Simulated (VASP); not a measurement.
A run of VASP 6.6.1:

The input INCAR:

```
ALGO = Normal ; EDIFF = 1E-6
ENCUT = 520 ; GGA = PS
ISIF = 2 ; ISMEAR = 0
LASPH = True ; LCHARG = True
LELF = True ; LREAL = Auto
LVHAR = True ; LWAVE = False
NBANDS = 98 ; NELM = 60
PREC = Accurate ; SIGMA = 0.1
```

File KPOINTS:

```
k-points
0
Gamma
  12 12 4
```

File POSCAR:

```
Ti3O
1.0
    5.1500000000      0.0000000000      0.0000000000
   -2.5750000000      4.4600308295      0.0000000000
    0.0000000000      0.0000000000      9.5600000000
Ti O
12 4
Direct
    0.3339433998      1.0076568435      0.1186605137
   -0.0076568435      0.3262865563      0.1186605137
    0.6737134437      0.6660566002      0.1186605137
   -0.0076568435      0.6660566002      0.3813394863
    0.6737134437      1.0076568435      0.3813394863
    0.3339433998      0.3262865563      0.3813394863
    0.6660566002     -0.0076568435      0.8813394863
    1.0076568435      0.6737134437      0.8813394863
    0.3262865563      0.3339433998      0.8813394863
    1.0076568435      0.3339433998      0.6186605137
    0.3262865563     -0.0076568435      0.6186605137
    0.6660566002      0.6737134437      0.6186605137
    0.6666666667      0.3333333333      0.2500000000
    0.3333333333      0.6666666667      0.7500000000
    0.0000000000      0.0000000000      0.2500000000
    0.0000000000      0.0000000000      0.7500000000
```

Potentials or basis: VASP PAW PBE potentials, release 64 (Ti_sv, O).

The run is started by

```console
$ cat potpaw_PBE.64/Ti_sv/POTCAR potpaw_PBE.64/O/POTCAR > POTCAR
$ mpirun -np 1 vasp_std > vasp.out
```

Hardware: 1 thread of Intel(R) Xeon(R) 6975P-C (Granite Rapids) (shared host).

Question: How long does it take, and how much memory?

Answer: Run time: 30 min on 1 thread of Intel(R) Xeon(R) 6975P-C (Granite Rapids) (shared host), peak memory 0.92 GiB. Counts: scf iterations 16, k points 69.
